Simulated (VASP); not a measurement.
# CsSnI3 (Pm-3m) in VASP: a series of runs

Runs on CsSnI3. Level: PBE+D3(BJ). Tasks: single point, relaxation of cell and atoms.

Program: VASP 6.6.1. These are calculated values, not measurements. Logs are shortened: lines on timing, memory, paths and dates and some standing lists are left out, and cuts for length are marked.

**1. The cell of the first run**

Symmetry: Pm-3m, No. 221, cubic system. The conventional cell has a = 6.177 Å, b = 6.177 Å, c = 6.177 Å, α = 90.00°, β = 90.00°, γ = 90.00°. Within 5.7 Å of Cs (site symmetry m-3m) lie 12 I at 4.37 Å and 8 Sn at 5.35 Å. Within 4.1 Å of Sn (site symmetry m-3m) lie 6 I at 3.09 Å. Within 4.1 Å of I (site symmetry 4/mmm) lie 2 Sn at 3.09 Å.

**2. Single point, PBE+D3(BJ)**

Contents of INCAR:

```
SYSTEM = CsSnI3
PREC = Accurate
ENCUT = 520
EDIFF = 1E-7
ISMEAR = 0
SIGMA = 0.02
LREAL = .FALSE.
LASPH = .TRUE.
NELM = 100
ALGO = Normal
ISIF = 2
LWAVE = .FALSE.
LCHARG = .FALSE.
GGA = PE
IVDW = 12
NBANDS = 30
```

Contents of KPOINTS:

```
Automatic mesh
0
G
  6 6 6
  0 0 0
```

Contents of POSCAR:

```
CsSnI3
1.0
    6.1771879190      0.0000000000      0.0000000000
    0.0000000000      6.1771879190      0.0000000000
    0.0000000000      0.0000000000      6.1771879190
Cs Sn I
1 1 3
Direct
    0.0000000000      0.0000000000      0.0000000000
    0.5000000000      0.5000000000      0.5000000000
    0.0000000000      0.5000000000      0.5000000000
    0.5000000000      0.0000000000      0.5000000000
    0.5000000000      0.5000000000      0.0000000000
```

Potentials or basis: VASP PAW PBE potentials, release 64 (Cs_sv, Sn_d, I).

Command:

```sh
$ cat potpaw_PBE.64/Cs_sv/POTCAR potpaw_PBE.64/Sn_d/POTCAR potpaw_PBE.64/I/POTCAR > POTCAR
$ mpirun -np 1 vasp_std > vasp.out
```

OUTCAR:

```text
SYSTEM = CsSnI3
   PREC = Accurate
   ENCUT = 520
   EDIFF = 1E-7
   ISMEAR = 0
   LREAL = .FALSE.
   LASPH = .TRUE.
   NELM = 100
   ISIF = 2
   GGA = PE
   IVDW = 12
 IVDW          = 12

 ion  position               nearest neighbor table
   1  0.000  0.000  0.000-
   2  0.500  0.500  0.500-   3 3.09   4 3.09   5 3.09   5 3.09   4 3.09   3 3.09
   3  0.000  0.500  0.500-   2 3.09   2 3.09
   4  0.500  0.000  0.500-   2 3.09   2 3.09
   5  0.500  0.500  0.000-   2 3.09   2 3.09

  LATTYP: Found a simple cubic cell.
 ALAT       =     6.1771879190

  Lattice vectors:

 A1 = (   6.1771879190,   0.0000000000,   0.0000000000)
 A2 = (   0.0000000000,   6.1771879190,   0.0000000000)
 A3 = (   0.0000000000,   0.0000000000,   6.1771879190)

Analysis of symmetry for initial positions (statically):
=====================================================================
 Subroutine PRICEL returns:
 Original cell was already a primitive cell.

 Routine SETGRP: Setting up the symmetry group for a
 simple cubic supercell.

 Subroutine GETGRP returns: Found 48 space group operations
 (whereof 48 operations were pure point group operations)
 out of a pool of 48 trial point group operations.

The static configuration has the point symmetry O_h .

Analysis of symmetry for dynamics (positions and initial velocities):
=====================================================================
 Subroutine PRICEL returns:
 Original cell was already a primitive cell.

 Routine SETGRP: Setting up the symmetry group for a
 simple cubic supercell.

 Subroutine GETGRP returns: Found 48 space group operations
 (whereof 48 operations were pure point group operations)
 out of a pool of 48 trial point group operations.

The dynamic configuration has the point symmetry O_h .

 Subroutine INISYM returns: Found 48 space group operations
 (whereof 48 operations are pure point group operations),
 and found     1 'primitive' translations

----------------------------------------------------------------------------------------
[... 87 lines left out ...]
   ICHARG =      2    charge: 1-file 2-atom 10-const
   ISPIN  =      1    spin polarized calculation?
   LNONCOLLINEAR =      F non collinear calculations
   LSORBIT =      F    spin-orbit coupling
   LASPH  =      T    aspherical Exc in radial PAW
   ENCUT  =  520.0 eV  38.22 Ry    6.18 a.u.  11.49 11.49 11.49*2*pi/ulx,y,z
   NELM   =    100;   NELMIN=  2; NELMDL= -5     # of ELM steps
   EDIFF  = 0.1E-06   stopping-criterion for ELM
   LREAL  =      F    real-space projection
   EDIFFG = 0.1E-05   stopping-criterion for IOM
   NSW    =      0    number of steps for IOM
   IBRION =     -1    ionic relax: 0-MD 1-quasi-New 2-CG
   NFREE  =      0    steps in history (QN), initial steepest desc. (CG)
   ISIF   =      2    stress and relaxation
   ISYM   =      2    0-nonsym 1-usesym 2-fastsym
   POTIM  = 0.5000    time-step for ionic-motion
   TEBEG  =    0.0;   TEEND  =   0.0 temperature during run
   PSTRESS=    0.0 pullay stress
   NELECT =      44.0000    total number of electrons
   NUPDOWN=      -1.0000    fix difference up-down
   EMIN   =  10.00;   EMAX   =-10.00  energy-range for DOS
   EFERMI =   0.00;   METHOD = LEGACY
   ISMEAR =     0;   SIGMA  =   0.02  broadening in eV -4-tet -1-fermi 0-gaus
   EFERMI_NEDOS =   21; number of points for ismear=-14 and -15
   IALGO  =     38    algorithm
   IMIX   =      4    mixing-type and parameters
     AMIX     =   0.40;   BMIX     =  1.00
     AMIX_MAG =   1.60;   BMIX_MAG =  1.00
  volume/ion in A,a.u.               =      47.14       318.13
  Fermi-wavevector in a.u.,A,eV,Ry     =   0.935624  1.768074 11.910447  0.875393
  Thomas-Fermi vector in A             =   2.062551
   LORBIT       =      0    0 simple, 1 ext, 2 COOP (PROOUT), +10 PAW based schemes
   GGA     = PE    functional components
   LHFCALC =     F    Hartree Fock is set to
   AEXX    =    0.0000 exact exchange contribution
   IVDW    =    12    specifies the selected vdW correction
   LEPSILON=     F    determine dielectric tensor
   LRPA    =     F    only Hartree local field effects (RPA)
 non-spin polarized calculation
 Gauss-broadening in eV      SIGMA  =   0.02
  energy-cutoff  :      520.00
  volume of cell :      235.71
 maximum number of plane-waves:      6382
 NGX is ok and might be reduce to    48

 number of electron      43.9999991 magnetization

 Free energy of the ion-electron system (eV)
  ---------------------------------------------------
  ext. energy  EPLUGINS =         0.00000000
  ---------------------------------------------------
  free energy    TOTEN  =       -13.99499727 eV

  energy without entropy =      -13.99499727  energy(sigma->0) =      -13.99499727

 E-fermi :   3.2058     XC(G=0):  -7.5810

 val. band max:        3.0921125097   @ k =   0.5000   0.5000   0.5000
 cond. band min:       3.3376188988   @ k =   0.5000   0.5000   0.5000
 fundamental gap:      0.2455063891
 Fermi energy:         3.2058156351

 k-point     1 :       0.0000    0.0000    0.0000
  band No.  band energies     occupation
      1     -19.3155      2.00000
      2     -19.0926      2.00000
      3     -19.0926      2.00000
      4     -19.0706      2.00000
      5     -19.0706      2.00000
      6     -19.0706      2.00000
[... 649 lines left out ...]
     29       6.9812      0.00000
     30       8.1764      0.00000

------------------------ aborting loop because EDIFF is reached ----------------------------------------

 Edisp (eV)   -1.27194

 E8    (eV) :    -0.6222

  FORCE on cell =-STRESS in cart. coord.  units (eV):
  Direction    XX          YY          ZZ          XY          YZ          ZX
  --------------------------------------------------------------------------------------
  -------------------------------------------------------------------------------------
  Total       0.06173     0.06173     0.06173     0.00000     0.00000     0.00000
  in kB       0.41958     0.41958     0.41958     0.00000     0.00000     0.00000
  external pressure =        0.42 kB  Pullay stress =        0.00 kB

 VOLUME and BASIS-vectors are now :
 -----------------------------------------------------------------------------
  energy-cutoff  :      520.00
  volume of cell :      235.71
      direct lattice vectors                 reciprocal lattice vectors
     6.177187919  0.000000000  0.000000000     0.161885961  0.000000000  0.000000000
     0.000000000  6.177187919  0.000000000     0.000000000  0.161885961  0.000000000
     0.000000000  0.000000000  6.177187919     0.000000000  0.000000000  0.161885961

 POSITION                                       TOTAL-FORCE (eV/Angst)
 -----------------------------------------------------------------------------------
      0.00000      0.00000      0.00000         0.000000      0.000000      0.000000
      3.08859      3.08859      3.08859         0.000000      0.000000      0.000000
      0.00000      3.08859      3.08859         0.000000      0.000000      0.000000
      3.08859      0.00000      3.08859         0.000000      0.000000      0.000000
      3.08859      3.08859      0.00000         0.000000      0.000000      0.000000
 -----------------------------------------------------------------------------------
    total drift:                                0.000000     -0.000000     -0.000000

  FREE ENERGIE OF THE ION-ELECTRON SYSTEM (eV)
  ---------------------------------------------------
  free  energy   TOTEN  =       -15.2669327879 eV

  energy  without entropy=      -15.2669327879  energy(sigma->0) =      -15.26693279
```

OSZICAR:

```text
N       E                     dE             d eps       ncg     rms          rms(c)
DAV:   1     0.344645041543E+03    0.34465E+03   -0.18058E+04  1200   0.133E+03
DAV:   2     0.287978069049E+02   -0.31585E+03   -0.30244E+03  1368   0.283E+02
DAV:   3    -0.125039560665E+02   -0.41302E+02   -0.40972E+02  1400   0.113E+02
DAV:   4    -0.141836496011E+02   -0.16797E+01   -0.16756E+01  1514   0.268E+01
DAV:   5    -0.142390444998E+02   -0.55395E-01   -0.55388E-01  1792   0.460E+00    0.443E+00
DAV:   6    -0.140099238388E+02    0.22912E+00   -0.35832E-01  1560   0.311E+00    0.289E+00
DAV:   7    -0.139916404084E+02    0.18283E-01   -0.28185E-01  1538   0.211E+00    0.996E-01
DAV:   8    -0.139948487358E+02   -0.32083E-02   -0.42007E-02  1422   0.154E+00    0.314E-01
DAV:   9    -0.139947648439E+02    0.83892E-04   -0.36096E-03  1540   0.466E-01    0.119E-01
DAV:  10    -0.139949517400E+02   -0.18690E-03   -0.57533E-04  1444   0.129E-01    0.377E-02
DAV:  11    -0.139950045965E+02   -0.52857E-04   -0.30538E-04  1546   0.117E-01    0.445E-02
DAV:  12    -0.139950016886E+02    0.29079E-05   -0.26094E-05  1536   0.228E-02    0.318E-02
DAV:  13    -0.139949988703E+02    0.28184E-05   -0.30157E-06  1524   0.108E-02    0.138E-02
DAV:  14    -0.139949970217E+02    0.18485E-05   -0.63944E-06  1596   0.179E-02    0.193E-03
DAV:  15    -0.139949971487E+02   -0.12694E-06   -0.55801E-07  1388   0.342E-03    0.215E-03
DAV:  16    -0.139949974167E+02   -0.26801E-06   -0.44953E-08   866   0.167E-03    0.298E-03
DAV:  17    -0.139949972903E+02    0.12643E-06   -0.24823E-08   798   0.175E-03    0.447E-04
DAV:  18    -0.139949972687E+02    0.21553E-07   -0.54888E-09   780   0.366E-04
   1 F= -.15266933E+02 E0= -.15266933E+02  d E =-.479941E-18
```

stdout:

```text
POSCAR found type information on POSCAR CsSnI
 POSCAR found :  3 types and       5 ions
 scaLAPACK will be used
 LDA part: xc-table for (Slater+PW92), standard interpolation
 POSCAR, INCAR and KPOINTS ok, starting setup
 FFT: planning ... GRIDC
 FFT: planning ... GRID_SOFT
 FFT: planning ... GRID
 WAVECAR not read
 entering main loop
```

It took 3.4 min on 1 thread of Intel Xeon Platinum 8375C at 2.90GHz (Ice Lake), shared host; peak memory 0.4 GiB.

What came out:

* Free energy: -15.2669 eV
* Pressure: 0.0 GPa
* Band gap on the k mesh: 0.25 eV
* Dispersion energy per atom: -0.254 eV

Levels at points of the mesh, in eV from the valence-band top:
```csv
k point,band 20,band 21,band 22,band 23,band 24,band 25
"(0.00, 0.00, 0.00)",-2.30,-2.30,-2.30,2.09,2.98,2.98
"(0.50, 0.00, 0.00)",-2.43,-2.43,-1.64,1.03,3.65,3.83
"(0.50, 0.50, 0.00)",-2.64,-1.87,-0.81,0.70,0.70,3.95
"(0.50, 0.50, 0.50)",-1.85,-1.85,0.00,0.25,0.25,0.25
```

Caveat: semilocal functionals underestimate gaps, and a narrow one can read as zero; spin-orbit coupling is left out, which moves the levels of the heavy elements. A k mesh can miss the band edges.

**3. Relaxation of cell and atoms, PBE+D3(BJ)**

This run uses another cell than the first one, of 49.61 Å³/atom.

Contents of INCAR:

```
PREC = Accurate ; ENCUT = 600
EDIFF = 1E-6 ; ISMEAR = 0
SIGMA = 0.02 ; LREAL = F
LASPH = T ; NELM = 100
ALGO = Normal ; ISIF = 3
LWAVE = F ; LCHARG = F
GGA = PE ; IVDW = 12
IBRION = 2 ; NSW = 70
EDIFFG = -0.005
```

Contents of KPOINTS:

```
regular mesh
0
Gamma
  6 6 6
```

POSCAR, as its differences from that of step 2:

```diff
@@ -2,5 +2,5 @@
 1.0
-    6.1771879190      0.0000000000      0.0000000000
-    0.0000000000      6.1771879190      0.0000000000
-    0.0000000000      0.0000000000      6.1771879190
+    6.2831694884      0.0000000000      0.0000000000
+    0.0000000000      6.2831694884      0.0000000000
+    0.0000000000      0.0000000000      6.2831694884
 Cs Sn I
```

Potentials or basis: VASP PAW PBE potentials, release 64 (Cs_sv, Sn_d, I).

Command:

```sh
$ cat potpaw_PBE.64/Cs_sv/POTCAR potpaw_PBE.64/Sn_d/POTCAR potpaw_PBE.64/I/POTCAR > POTCAR
$ mpirun -np 1 vasp_std > vasp.out
```

It took 8.9 min on 1 thread of Intel Xeon Platinum 8375C at 2.90GHz (Ice Lake), shared host; peak memory 0.48 GiB.

Results (log left out):

```
Free energy                           : -15.2676 eV
Relaxed volume                        : 47.32 Å³/atom
Relaxed cell                          : a = 6.185 Å, b = 6.185 Å, c = 6.185 Å, α = 90.00°, β = 90.00°, γ = 90.00°
Space group after relaxing (to 0.1 Å) : Pm-3m (No. 221)
Energy gained by relaxing             : 5.9 meV/atom
Ionic steps                           : 3
Pressure after relaxing               : 0.0 GPa
Band gap on the k mesh                : 0.26 eV
Dispersion energy per atom            : -0.253 eV
```

The path:
```
step  energy change (eV)  largest force (eV/Å)  pressure (GPa)  volume (Å³)
   1              0.0000                0.0000           -0.77       248.05
   2             -0.0270                0.0000           -0.23       239.59
   3             -0.0294                0.0000           -0.01       236.58
```

Final structure:
```
CELL_PARAMETERS angstrom
6.18477 0.00000 0.00000
0.00000 6.18477 0.00000
0.00000 0.00000 6.18477
ATOMIC_POSITIONS crystal
Cs 0.00000 0.00000 0.00000
Sn 0.50000 0.50000 0.50000
I 0.00000 0.50000 0.50000
I 0.50000 0.00000 0.50000
I 0.50000 0.50000 0.00000
```

Levels at points of the mesh, in eV from the valence-band top:
| k point | band 18 | band 19 | band 20 | band 21 | band 22 | band 23 | band 24 | band 25 | band 26 |
| --- | --- | --- | --- | --- | --- | --- | --- | --- | --- |
| (0.00, 0.00, 0.00) | -2.44 | -2.44 | -2.27 | -2.27 | -2.27 | 2.10 | 3.01 | 3.01 | 3.34 |
| (0.50, 0.00, 0.00) | -2.69 | -2.61 | -2.40 | -2.40 | -1.63 | 1.04 | 3.66 | 3.84 | 4.12 |
| (0.50, 0.50, 0.00) | -2.76 | -2.76 | -2.62 | -1.85 | -0.81 | 0.72 | 0.72 | 3.95 | 4.13 |
| (0.50, 0.50, 0.50) | -2.61 | -1.83 | -1.83 | -1.83 | 0.00 | 0.26 | 0.26 | 0.26 | 2.90 |

Caveat: semilocal functionals underestimate gaps, and a narrow one can read as zero; spin-orbit coupling is left out, which moves the levels of the heavy elements.
